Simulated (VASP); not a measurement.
Input of a VASP 6.6.1 run:

The input INCAR:

```
SYSTEM = Er
ALGO     = Normal         ! electronic algorithm
EDIFF    = 1E-6           ! SCF threshold, eV
ENCUT    = 600            ! plane-wave cutoff, eV
GGA      = PS             ! functional
GGA_COMPAT= .False.      
ISIF     = 2              ! what is computed and relaxed
ISMEAR   = -1             ! smearing method
LASPH    = .True.         ! aspherical terms in the spheres
LCHARG   = .False.        ! write CHGCAR
LMAXMIX  = 6              ! l up to which the mixer works
LREAL    = .False.        ! projectors in reciprocal space
LWAVE    = .False.        ! write WAVECAR
NBANDS   = 17             ! bands
NELM     = 200            ! most SCF steps
PREC     = Accurate       ! precision mode
SIGMA    = 0.05           ! smearing width, eV
```

Contents of KPOINTS:

```
k-points
0
Gamma
  12 12 12
  0 0 0
```

Contents of POSCAR:

```
Er
1.0
   -1.7221094628      1.7221094628      1.7221094628
    1.7221094628     -1.7221094628      1.7221094628
    1.7221094628      1.7221094628     -1.7221094628
Er
1
Direct
    0.0000000000      0.0000000000      0.0000000000
```

Potentials or basis: VASP PAW PBE potentials, release 64 (Er).

The run is started by

```console
$ cat potpaw_PBE.64/Er/POTCAR > POTCAR
$ mpirun -np 1 vasp_std > vasp.out
```

Task: What does it give for the pressure?

Result: 17.2 GPa.

Task: Estimate the band gap on the k mesh.

Result: Zero (bands 11 and 12 overlap by 0.12 eV).

Caveat: the cell stands under pressure; the PAW data sets were made with another functional, which shifts forces and pressure a little; spin-orbit coupling is left out, which moves the levels of the heavy elements; semilocal functionals describe open f shells poorly, which spoils levels, moments and volumes. Spin polarisation is off, so any magnetic state and its effect on volume and gap are missing.

Run time: the PBEsol single point behind this took 91 s of wall time on one MPI rank of Intel Xeon 8481C. The host was shared with other jobs, which can slow a run.
